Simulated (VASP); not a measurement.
Input of a VASP 6.6.1 run:

File INCAR:

```
PREC = Accurate
ENCUT = 520
EDIFF = 1E-6
ISMEAR = 0
SIGMA = 0.01
LREAL = False
LASPH = True
NELM = 80
ALGO = Normal
ISIF = 2
LWAVE = False
LCHARG = False
LDIPOL = True
IDIPOL = 3
DIPOL = 0.5 0.5 0.314
GGA = PE
NBANDS = 20
```

File KPOINTS:

```
Automatic mesh
0
Gamma
  12 12 1
```

The input POSCAR:

```
GeSO
1.0
    3.1581350520      0.0000000000      0.0000000000
   -1.5790675260      2.7350251836      0.0000000000
    0.0000000000      0.0000000000     28.6526853976
Ge O S
1 1 1
Direct
    0.0000000000      0.0000000000      0.3200238417
    0.3333333333      0.6666666667      0.3516694378
    0.6666666667      0.3333333333      0.2706267727
```

Potentials or basis: VASP PAW PBE potentials, release 64 (Ge_d, O, S).

Run with:

```console
$ cat potpaw_PBE.64/Ge_d/POTCAR potpaw_PBE.64/O/POTCAR potpaw_PBE.64/S/POTCAR > POTCAR
$ mpirun -np 1 vasp_std > vasp.out
```

Estimate the largest force.

0.457 eV/Å.

What does it give for the band gap on the k mesh?

0.66 eV, direct.

Forces on the atoms (eV/Å):
```
Ge   0.000  0.000 -0.014
O    0.000  0.000  0.457
S    0.000  0.000 -0.443
```

Run time: the PBE single point behind this (3 atoms in its input) needed 1.8 min of wall time on one MPI rank of Intel Xeon Platinum 8488C (Sapphire Rapids). The host was shared with other jobs.
